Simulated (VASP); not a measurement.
Here is a VASP 6.6.1 calculation.

File INCAR:

```
SYSTEM = ZnO
PREC = Accurate ; ENCUT = 520
EDIFF = 1E-6 ; ISMEAR = 0
SIGMA = 0.05 ; LREAL = .FALSE.
LASPH = .TRUE. ; NELM = 120
ALGO = Normal ; ISIF = 2
LWAVE = .FALSE. ; LCHARG = .FALSE.
LDIPOL = .TRUE. ; IDIPOL = 3
DIPOL = 0.5 0.5 0.377 ; GGA = PE
IVDW = 12 ; NBANDS = 26
GGA_COMPAT = .FALSE. ; NELMDL = -8
```

The input KPOINTS:

```
regular mesh
0
G
  9 9 1
  0 0 0
```

The input POSCAR:

```
ZnO
1.0
    3.2718507653      0.0000000000      0.0000000000
   -1.6359253827      2.8335058801      0.0000000000
    0.0000000000      0.0000000000     17.5000000000
Zn O
2 2
Direct
    0.3333333333      0.6666666667      0.2571428571
    0.6666666667      1.3333333333      0.4971428571
    0.6666666667      0.3333333333      0.2571428571
    0.3333333333      1.6666666667      0.4971428571
```

Potentials or basis: VASP PAW PBE potentials, release 64 (Zn, O).

Launch:

```bash
$ cat potpaw_PBE.64/Zn/POTCAR potpaw_PBE.64/O/POTCAR > POTCAR
$ mpirun -np 1 vasp_std > vasp.out
```

(1) Predict the largest force.

(2) Estimate the dispersion energy per atom.

(3) What does it give for the band gap on the k mesh?

## Answers

(1) 0.081 eV/Å.

(2) -0.104 eV.

(3) 1.36 eV.

The PBE+D3(BJ) single point behind this (4 atoms in its input) needed 2 min of wall time on one MPI rank of Intel Xeon 8259CL. The host was shared with other jobs, which can slow a run.
